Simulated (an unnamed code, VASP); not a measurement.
**Cd4SeS3: VASP beside the unnamed code**

```
Cd Se S
1.0
     5.99488    0.00022    0.00002
     0.00022    5.99613    0.00001
    -2.99752   -2.99816    5.98798
Cd Se S
4 1 3
Direct
  0.37063 0.88542 0.25618
  0.88508 0.37070 0.25597
  0.11488 0.11464 0.74398
  0.62942 0.62925 0.74391
  0.49996 0.50017 0.99998
  0.24996 0.74985 0.49998
  0.75006 0.24990 0.50000
  0.00001 0.00008 0.00000
```

Change from the starting cell: cell x1, atoms moved at random (sigma 0.1 Å) and cell strained at random (1.5 %), then relaxed without symmetry.

Alike in both runs: functional PBE; k mesh 4 × 4 × 4; occupations gaussian, width 0.1 eV; no spin polarisation.

The unnamed code relaxed the structure, and its values are those at the end. VASP's run is a single point on that final structure, the one shown.

|  | VASP | unnamed code |
| --- | --- | --- |
| version | VASP 6.6.1 | unnamed code |
| potentials or method | VASP PAW PBE potentials, release 64 (Cd, Se, S) | scalar-relativistic, plane waves, PAW |
| plane-wave cutoff (eV) | 520 | 420 |
| valence electrons in the cell | 72 | 114 |

The unnamed code gave:

* gap on the k mesh at the Fermi level (eV): 0.88
* least direct gap on the mesh (eV): 0.88
* pressure (GPa): 0.0

Q: What did VASP give for the same quantities?

A: gap on the k mesh at the Fermi level (eV): 0.88; least direct gap on the mesh (eV): 0.88; pressure (GPa): 0.3.

VASP's potentials hold 72 valence electrons a cell and the unnamed code's 114, so a difference there can come from the potentials and not from the codes.

Time and hardware:

|  | VASP | unnamed code |
| --- | --- | --- |
| wall time | not given | 186 s |
| run on | 1 core | 1 thread |
| processor | Intel Xeon Platinum 8259CL (Skylake/Cascade Lake) | Intel Xeon Platinum 8488C (Sapphire Rapids) |
| launch command | `mpirun -np 1 vasp_std > vasp.out` | `dft run input.yaml --threads 1 --pin off --max-ram 2560MiB --backend cpu --events-out ev --progress --plain --runs-dir out` |

Each time is that of a single run on a host shared with other jobs, which can slow it. The unnamed code's time covers its whole relaxation, of 5 steps. The unnamed code was a development build.
